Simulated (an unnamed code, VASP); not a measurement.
## One calculation of Na2H3, two programs

```
CELL_PARAMETERS angstrom
2.68045 1.54756 4.87883
-2.68045 1.54756 4.87883
0.00000 -3.09512 4.87883
ATOMIC_POSITIONS crystal
Na 0.85218 0.85218 0.85218
Na 0.64782 0.64782 0.64782
Na 0.14782 0.14782 0.14782
Na 0.35218 0.35218 0.35218
H 0.05625 0.44375 0.75000
H 0.75000 0.05625 0.44375
H 0.44375 0.75000 0.05625
H 0.94375 0.55625 0.25000
H 0.25000 0.94375 0.55625
H 0.55625 0.25000 0.94375
```

Alike in both runs: task single point; functional PBE; k mesh 6 × 6 × 6; occupations gaussian, width 0.1 eV; no spin polarisation.

|  | VASP | unnamed code |
| --- | --- | --- |
| version | VASP 6.6.1 | unnamed code |
| potentials or method | VASP PAW PBE potentials, release 64 (Na_pv, H) | scalar-relativistic, plane waves, PAW |
| plane-wave cutoff (eV) | 520 | 420 |
| valence electrons in the cell | 34 | 42 |

```tsv
	VASP	unnamed code	unnamed code less VASP
gap on the k mesh at the Fermi level (eV)	none	none	-
pressure (GPa)	6.0	6.0	+0.01
traceless stress, the component that is largest in VASP (GPa)	-0.90	-0.90	+0.005
rms of the force components (eV/Å)	0.111	0.111	-0.0002
```

Atom by atom the forces differ by 0.000 eV/Å (rms over components). A gap of «none» marks a metal or a gap that the smearing closes. VASP's potentials hold 34 valence electrons a cell and the unnamed code's 42, so a difference there can come from the potentials and not from the codes.

Run times:

|  | VASP | unnamed code |
| --- | --- | --- |
| wall time | not given | 9.3 s |
| run on | 1 core | 1 thread |
| processor | Intel Xeon Platinum 8488C (Sapphire Rapids) | Intel Xeon Platinum 8259CL (Skylake/Cascade Lake) |
| launch command | `mpirun -np 1 vasp_std > vasp.out` | `dft run input.yaml --threads 1 --pin off --max-ram 2560MiB --backend cpu --events-out ev --progress --plain --runs-dir out` |

Each time is that of a single run on a shared host, so it is rough. A time includes anything else that the run computed. The unnamed code was a development build.
